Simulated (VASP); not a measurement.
Here is a VASP 6.6.1 calculation.

Contents of POSCAR:

```
MnO
1.0
    0.0000000000      2.2675248097      2.2675248097
    2.2675248097      0.0000000000      2.2675248097
    2.2675248097      2.2675248097      0.0000000000
Mn O
1 1
Direct
    0.0000000000      0.0000000000      0.0000000000
    0.5000000000      0.5000000000      0.5000000000
```

INCAR.step1

```
SYSTEM = MnO
PREC = Accurate
ENCUT = 520
EDIFF = 1E-5
ISMEAR = -1
SIGMA = 0.05
LREAL = .FALSE.
LASPH = .TRUE.
NELM = 150
ALGO = Normal
ISIF = 2
LWAVE = .TRUE.
LCHARG = .FALSE.
ISPIN = 2
MAGMOM = 4 0
LORBIT = 11
LMAXMIX = 4
NBANDS = 20
GGA = PE
```

Contents of INCAR.step2:

```
SYSTEM = MnO
PREC = Accurate
ENCUT = 520
EDIFF = 1E-6
ISMEAR = -1
SIGMA = 0.05
LREAL = .FALSE.
LASPH = .TRUE.
NELM = 150
ALGO = Normal
ISIF = 2
LWAVE = .FALSE.
LCHARG = .FALSE.
ISPIN = 2
MAGMOM = 4 0
LORBIT = 11
LMAXMIX = 4
GGA = PE
LHFCALC = .TRUE.
AEXX = 1.0
ALDAC = 0.0
AGGAC = 0.0
PRECFOCK = Normal
NBANDS = 20
ISTART = 1
```

Contents of KPOINTS:

```
Automatic mesh
0
G
  5 5 5
  0 0 0
```

Potentials or basis: VASP PAW PBE potentials, release 64 (Mn_pv, O).

The run is started by

```bash
$ cat potpaw_PBE.64/Mn_pv/POTCAR potpaw_PBE.64/O/POTCAR > POTCAR
$ cp INCAR.step1 INCAR
$ mpirun -np 1 vasp_std > vasp.out
$ cp INCAR.step2 INCAR
$ mpirun -np 1 vasp_std > vasp.out
```

(1) Predict the net moment.

(2) Estimate the site moments.

(3) What does it give for the band gap on the k mesh?

Answers

(1) 5.00 μB per cell.

(2) Mn +4.73; O +0.12 μB.

(3) 10.93 eV (least direct gap 12.11 eV).

Caveat: the k points lie up to 0.48 Å⁻¹ apart; an odd mesh through Γ misses points on the zone boundary, where band edges can lie; a cell with one magnetic atom can't hold antiferromagnetic order, which such compounds often take.

Cost: the HF single point behind this (2 atoms in its input) took 14 min of wall time on one MPI rank of Intel Xeon 6975P-C (Granite Rapids). The host was shared with other jobs, which can slow a run.
